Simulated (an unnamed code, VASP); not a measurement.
## Two plane-wave programs on AgBr

Contents of INCAR:

```
ALGO = Normal ; EDIFF = 1E-8
ENCUT = 400 ; GGA = PS
GGA_COMPAT = False ; ISIF = 2
ISMEAR = -1 ; LASPH = True
LCHARG = False ; LEFG = True
LREAL = False ; LWAVE = False
NBANDS = 16 ; NELM = 120
PREC = Accurate ; SIGMA = 0.02
```

Contents of KPOINTS:

```
k-points
0
Gamma
  7 7 7
```

The input POSCAR:

```
AgBr
1.0
    0.0000000000      2.8860500000      2.9437710000
    2.8860500000      0.0000000000      2.9437710000
    2.8860500000      2.8860500000      0.0000000000
Ag Br
1 1
Direct
    0.5000000000      0.5000000000      0.5000000000
    0.0000000000      0.0000000000      0.0000000000
```

Input for the unnamed code:

```yaml
crystal:
  lattice:
    - [0.0, 2.88605, 2.943771]
    - [2.88605, 0.0, 2.943771]
    - [2.88605, 2.88605, 0.0]
  atoms:
    - { symbol: Ag, position: [0.5, 0.5, 0.5] }
    - { symbol: Br, position: [0.0, 0.0, 0.0] }
kpoints:
  mp_grid: { grid: [7, 7, 7] }
scf:
  occupations: { method: fermi_dirac, width: 0.02 }
hamiltonian:
  xc: pbesol
  pseudopotentials: { kind: paw }
output:
  forces: true
  stress: true
  eigenvalues: true
  efg: { contact_densities: true }
  write_density: true
  write_potential: true
  elf: true
  volumetric_format: npy
```

Change from the starting cell: zz strain of +2 %, PAW files.

Alike in both runs: task electric field gradients; functional PBEsol; k mesh 7 × 7 × 7; occupations fermi-dirac, width 0.02 eV; no spin polarisation.

|  | VASP | unnamed code |
| --- | --- | --- |
| version | VASP 6.6.1 | unnamed code |
| potentials or method | VASP PAW PBE potentials, release 64 (Ag, Br) | PAW with the unnamed code's default frozen-core files, scalar-relativistic |
| plane-wave cutoff (eV) | 400 | 420 |
| valence electrons in the cell | 18 | 26 |

The unnamed code gave:

| Property | Result |
| --- | --- |
| pressure (GPa) | -3.0 |
| traceless stress, the component that is largest in VASP (GPa) | -0.20 |
| size of Vzz on the site where it differs most (V/Å²) | 8.4 |

Q: Estimate VASP's values.

A: Pressure (GPa): -3.2; traceless stress, the component that is largest in VASP (GPa): -0.20; size of Vzz on the site where it differs most (V/Å²): 10.4.

VASP's potentials were made for PBE, not for PBEsol. The functional is the same, so the differences come from potentials, cutoffs and numerics. VASP's potentials hold 18 valence electrons a cell and the unnamed code's 26, so a difference there can come from the potentials and not from the codes.

Run times:

- unnamed code: 3.4 s of wall time on 1 thread of an Arm Neoverse V2, started by `dft run input.yaml --threads 1 --pin off --max-ram 3072MiB --backend cpu --events-out ev --progress --plain --runs-dir out`.

Each time is that of a single run on a shared host, so it is rough. A run may also have computed things that aren't shown. The unnamed code was a development build. These times show the scale of the cost.
